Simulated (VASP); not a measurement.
# PtICl (P-1) in VASP: relaxation of cell and atoms with PBE

Aim: the relaxation of cell and atoms of PtICl with PBE.

Program: VASP 6.6.1. These are calculated values, not measurements. Logs are shortened: lines on timing, memory, paths and dates and some standing lists are left out, and cuts for length are marked.

## Step 1: The cell of the first run

The typed cell holds 3 atoms: a = 4.529 Å, b = 5.102 Å, c = 5.239 Å, α = 63.31°, β = 77.02°, γ = 89.86°.

The cell was generated, and may not be a known phase.

## Step 2: Relaxation of cell and atoms, PBE

Contents of INCAR:

```
ALGO = Normal ; EDIFF = 1E-7
EDIFFG = -0.08 ; ENCUT = 500
GGA = PE ; GGA_COMPAT = False
IBRION = 2 ; ISIF = 3
ISMEAR = 0 ; LASPH = True
LCHARG = False ; LREAL = False
LWAVE = False ; NELM = 120
NELMIN = 4 ; NSW = 36
PREC = Accurate ; SIGMA = 0.15
```

Contents of KPOINTS:

```
k-points
0
Gamma
  3 3 3
```

Contents of POSCAR:

```
PtICl
1.0
    4.5290835700      0.0000000000      0.0000000000
    0.0126151700      5.1023032000      0.0000000000
    1.1767308500      2.3498598900      4.5317040800
Pt I Cl
1 1 1
Direct
    0.0000000000      0.5000000000      0.5000000000
    0.5000000000      0.5000000000      0.5000000000
    0.5000000000      0.0000000000      0.5000000000
```

Potentials or basis: VASP PAW PBE potentials, release 64 (Pt, I, Cl).

Started as:

```bash
$ cat potpaw_PBE.64/Pt/POTCAR potpaw_PBE.64/I/POTCAR potpaw_PBE.64/Cl/POTCAR > POTCAR
$ mpirun -np 1 vasp_std > vasp.out
```

OUTCAR:

```text
EDIFF = 1E-7
   EDIFFG = -0.08
   ENCUT = 500
   GGA = PE
   IBRION = 2
   ISIF = 3
   ISMEAR = 0
   LASPH = True
   LREAL = False
   NELM = 120
   NELMIN = 4
   NSW = 36
   PREC = Accurate

 ion  position               nearest neighbor table
   1  0.000  0.500  0.500-   2 2.26   2 2.26
   2  0.500  0.500  0.500-   1 2.26   1 2.26   3 2.55   3 2.55
   3  0.500  0.000  0.500-   2 2.55   2 2.55

  LATTYP: Found a triclinic cell.
 ALAT       =     5.2385951232
 B/A-ratio  =     0.9739860927
 C/A-ratio  =     0.8645607197
 COS(alpha) =     0.0024724386
 COS(beta)  =     0.2246271801
 COS(gamma) =     0.4491208133

  Lattice vectors:

 A1 = (  -1.1767308500,  -2.3498598900,  -4.5317040800)
 A2 = (  -0.0126151700,  -5.1023032000,   0.0000000000)
 A3 = (  -4.5290835700,   0.0000000000,   0.0000000000)

Analysis of symmetry for initial positions (statically):
=====================================================================
 Subroutine PRICEL returns:
 Original cell was already a primitive cell.

 Routine SETGRP: Setting up the symmetry group for a
 triclinic supercell.

 Subroutine GETGRP returns: Found  2 space group operations
 (whereof  2 operations were pure point group operations)
 out of a pool of  2 trial point group operations.

The static configuration has the point symmetry S_2 .

Analysis of symmetry for dynamics (positions and initial velocities):
=====================================================================
 Subroutine PRICEL returns:
 Original cell was already a primitive cell.

 Routine SETGRP: Setting up the symmetry group for a
 triclinic supercell.

 Subroutine GETGRP returns: Found  2 space group operations
 (whereof  2 operations were pure point group operations)
 out of a pool of  2 trial point group operations.

The dynamic configuration has the point symmetry S_2 .

 Subroutine INISYM returns: Found  2 space group operations
 (whereof  2 operations are pure point group operations),
 and found     1 'primitive' translations

----------------------------------------------------------------------------------------

                                     Primitive cell

  volume of cell :     104.7221

  direct lattice vectors                    reciprocal lattice vectors
     4.529083570  0.000000000  0.000000000     0.220795219 -0.000545904 -0.057050007
     0.012615170  5.102303200  0.000000000     0.000000000  0.195989921 -0.101628183
     1.176730850  2.349859890  4.531704080     0.000000000  0.000000000  0.220667542

  length of vectors
     4.529083570  5.102318795  5.238595123     0.228047210  0.220772138  0.220667542

  position of ions in fractional coordinates (direct lattice)
     0.000000000  0.500000000  0.500000000
     0.500000000  0.500000000  0.500000000
     0.500000000  0.000000000  0.500000000

  ion indices of the primitive-cell ions
   primitive index   ion index
                 1           1
                 2           2
                 3           3

----------------------------------------------------------------------------------------

 KPOINTS: k-points

Automatic generation of k-mesh.
 Grid dimensions read from file:
 generate k-points for:    3    3    3

 Generating k-lattice:

  Cartesian coordinates                     Fractional coordinates (reciprocal lattice)
     0.073598406 -0.000181968 -0.019016669     0.333333333  0.000000000  0.000000000
     0.000000000  0.065329974 -0.033876061     0.000000000  0.333333333  0.000000000
     0.000000000  0.000000000  0.073555847     0.000000000  0.000000000  0.333333333

  Length of vectors
     0.076015737  0.073590713  0.073555847

  Shift w.r.t. Gamma in fractional coordinates (k-lattice)
     0.000000000  0.000000000  0.000000000

 Subroutine IBZKPT returns following result:
 ===========================================

 Found     14 irreducible k-points:

 Following reciprocal coordinates:
            Coordinates               Weight
  0.000000  0.000000  0.000000      1.000000
  0.333333  0.000000  0.000000      2.000000
  0.000000  0.333333  0.000000      2.000000
  0.333333  0.333333 -0.000000      2.000000
 -0.333333  0.333333 -0.000000      2.000000
  0.000000  0.000000  0.333333      2.000000
  0.333333  0.000000  0.333333      2.000000
 -0.333333 -0.000000  0.333333      2.000000
  0.000000  0.333333  0.333333      2.000000
  0.333333  0.333333  0.333333      2.000000
 -0.333333  0.333333  0.333333      2.000000
  0.000000 -0.333333  0.333333      2.000000
  0.333333 -0.333333  0.333333      2.000000
 -0.333333 -0.333333  0.333333      2.000000
   k-points           NKPTS =     14   k-points in BZ     NKDIM =     14   number of bands    NBANDS=     16
   number of dos      NEDOS =    301   number of ions     NIONS =      3
   total plane-waves  NPLWV =  57600
   dimension x,y,z NGX =    36 NGY =   40 NGZ =   40
   dimension x,y,z NGXF=    72 NGYF=   80 NGZF=   80
   ions per type =               1   1   1
   NGX,Y,Z   is equivalent  to a cutoff of  13.21, 13.03, 12.69 a.u.
   NGXF,Y,Z  is equivalent  to a cutoff of  26.43, 26.07, 25.39 a.u.
 SYSTEM =  unknown system
   PREC   = accura    normal or accurate (medium, high low for compatibility)
   ISTART =      0    job   : 0-new  1-cont  2-samecut
   ICHARG =      2    charge: 1-file 2-atom 10-const
   ISPIN  =      1    spin polarized calculation?
   LNONCOLLINEAR =      F non collinear calculations
   LSORBIT =      F    spin-orbit coupling
   LASPH  =      T    aspherical Exc in radial PAW
   ENCUT  =  500.0 eV  36.75 Ry    6.06 a.u.   8.26  9.30  9.55*2*pi/ulx,y,z
   NELM   =    120;   NELMIN=  4; NELMDL= -5     # of ELM steps
   EDIFF  = 0.1E-06   stopping-criterion for ELM
   LREAL  =      F    real-space projection
   EDIFFG = -.8E-01   stopping-criterion for IOM
   NSW    =     36    number of steps for IOM
   IBRION =      2    ionic relax: 0-MD 1-quasi-New 2-CG
   NFREE  =      1    steps in history (QN), initial steepest desc. (CG)
   ISIF   =      3    stress and relaxation
   ISYM   =      2    0-nonsym 1-usesym 2-fastsym
   POTIM  = 0.5000    time-step for ionic-motion
   TEBEG  =    0.0;   TEEND  =   0.0 temperature during run
   PSTRESS=    0.0 pullay stress
   NELECT =      24.0000    total number of electrons
   NUPDOWN=      -1.0000    fix difference up-down
   EMIN   =  10.00;   EMAX   =-10.00  energy-range for DOS
   EFERMI =   0.00;   METHOD = LEGACY
   ISMEAR =     0;   SIGMA  =   0.15  broadening in eV -4-tet -1-fermi 0-gaus
   EFERMI_NEDOS =   21; number of points for ismear=-14 and -15
   IALGO  =     38    algorithm
   IMIX   =      4    mixing-type and parameters
     AMIX     =   0.40;   BMIX     =  1.00
     AMIX_MAG =   1.60;   BMIX_MAG =  1.00
  volume/ion in A,a.u.               =      34.91       235.57
  Fermi-wavevector in a.u.,A,eV,Ry     =   1.001842  1.893207 13.655994  1.003687
  Thomas-Fermi vector in A             =   2.134290
   LORBIT       =      0    0 simple, 1 ext, 2 COOP (PROOUT), +10 PAW based schemes
   GGA     = PE    functional components
   LHFCALC =     F    Hartree Fock is set to
   AEXX    =    0.0000 exact exchange contribution
   IVDW    =     0    specifies the selected vdW correction
   LEPSILON=     F    determine dielectric tensor
   LRPA    =     F    only Hartree local field effects (RPA)
 conjugate gradient relaxation of ions
 non-spin polarized calculation
 Gauss-broadening in eV      SIGMA  =   0.15
  energy-cutoff  :      500.00
  volume of cell :      104.72
 maximum number of plane-waves:      2672
 NGX is ok and might be reduce to    36
   NGX = 17   NGY = 19   NGZ = 19

--------------------------------------- Ionic step        1  -------------------------------------------

 number of electron      24.0000001 magnetization

 Free energy of the ion-electron system (eV)
  ---------------------------------------------------
  ext. energy  EPLUGINS =         0.00000000
  ---------------------------------------------------
  free energy    TOTEN  =        -6.03947835 eV

  energy without entropy =       -6.00386238  energy(sigma->0) =       -6.02167036

------------------------ aborting loop because EDIFF is reached ----------------------------------------

  FORCE on cell =-STRESS in cart. coord.  units (eV):
  Direction    XX          YY          ZZ          XY          YZ          ZX
  --------------------------------------------------------------------------------------
  -------------------------------------------------------------------------------------
  Total       21.0164563      7.9948459     -0.0233092      0.0015873     -0.0088366      0.0095773
  in kB      321.5377236    122.3157945     -0.3566153      0.0242848     -0.1351943      0.1465269
  external PRESSURE =     147.8323009 kB  Pullay stress =       0.0000000 kB
[... 22 lines left out ...]
  energy  without entropy=       -6.0038623807  energy(sigma->0) =       -6.02167036

--------------------------------------- Ionic step        2  -------------------------------------------

 number of electron      24.0000008 magnetization

 E-fermi :  -1.1318     XC(G=0):  -6.3182

 val. band max:       -1.1865410972   @ k =  -0.3333  -0.0000   0.3333
 cond. band min:      -1.1118967273   @ k =   0.0000   0.0000   0.0000
 fundamental gap:      0.0746443700
 Fermi energy:        -1.1318223112

 k-point     1 :       0.0000    0.0000    0.0000
  band No.  band energies     occupation
      1     -15.1351      2.00000
      2     -13.0410      2.00000
      3      -5.6886      2.00000
      4      -3.9778      2.00000
      5      -3.1310      2.00000
      6      -2.1693      2.00000
[... 8 lines left out ...]
     15       5.0224      0.00000
     16       5.8768      0.00000
[... 427 lines left out ...]
  energy  without entropy=       -7.1842275541  energy(sigma->0) =       -7.21019176

--------------------------------------- Ionic step        7  -------------------------------------------

 number of electron      23.9999999 magnetization

 Free energy of the ion-electron system (eV)
  ---------------------------------------------------
  ext. energy  EPLUGINS =         0.00000000
  ---------------------------------------------------
  free energy    TOTEN  =        -7.24088226 eV

  energy without entropy =       -7.18949358  energy(sigma->0) =       -7.21518792

 E-fermi :   0.1833     XC(G=0):  -7.0252

 val. band max:        0.0842114771   @ k =   0.3333  -0.3333   0.3333
 cond. band min:       0.1871902788   @ k =   0.3333   0.0000   0.0000
 fundamental gap:      0.1029788018
 Fermi energy:         0.1832920111

 k-point     1 :       0.0000    0.0000    0.0000
  band No.  band energies     occupation
      1     -14.5007      2.00000
      2     -12.7024      2.00000
      3      -5.0508      2.00000
      4      -3.6028      2.00000
      5      -2.5397      2.00000
      6      -1.6272      2.00000
[... 8 lines left out ...]
     15       6.1918      0.00000
     16       6.8428      0.00000
[... 275 lines left out ...]
  FREE ENERGIE OF THE ION-ELECTRON SYSTEM (eV)
  ---------------------------------------------------
  free  energy   TOTEN  =        -7.2408822632 eV

  energy  without entropy=       -7.1894935792  energy(sigma->0) =       -7.21518792

 reached required accuracy - stopping structural energy minimisation
```

Run time: 4.2 min. Hardware: 1 thread of Intel Xeon 8481C, shared host; peak memory 0.25 GiB.

What came out:

```
Free energy                           : -7.2409 eV
Relaxed volume                        : 42.45 Å³/atom
Relaxed cell                          : a = 4.966 Å, b = 5.670 Å, c = 5.379 Å, α = 60.95°, β = 76.11°, γ = 89.86°
Space group after relaxing (to 0.1 Å) : P-1 (No. 2)
Energy gained by relaxing             : 400.5 meV/atom
Ionic steps                           : 7
Pressure after relaxing               : 0.0 GPa
Band gap on the k mesh                : zero (bands 12 and 13 overlap by 0.20 eV)
```

The path:
```tsv
step	energy change (eV)	largest force (eV/Å)	pressure (GPa)	volume (Å³)
1	0.0000	0.0000	14.78	104.72
2	0.1863	0.0000	-3.89	158.07
3	-1.0749	0.0000	-0.24	124.47
4	-1.0896	0.0000	0.35	122.78
5	-1.0930	0.0000	0.91	121.35
6	-1.1967	0.0000	0.12	125.89
7	-1.2014	0.0000	-0.04	127.35
```

Final structure:
```
CELL_PARAMETERS angstrom
4.96604 0.00014 0.00061
0.01398 5.66957 -0.00135
1.29090 2.60997 4.52284
ATOMIC_POSITIONS crystal
Pt 0.00000 0.50000 0.50000
I 0.50000 0.50000 0.50000
Cl 0.50000 0.00000 0.50000
```

Caveat: the k points lie up to 0.45 Å⁻¹ apart in the final cell; the volume moved by over 15 % at a fixed basis, so the end points are rough; spin-orbit coupling is left out, which moves the levels of the heavy elements.

The gap in the log of VASP goes by the Fermi energy; the results here count the filled bands.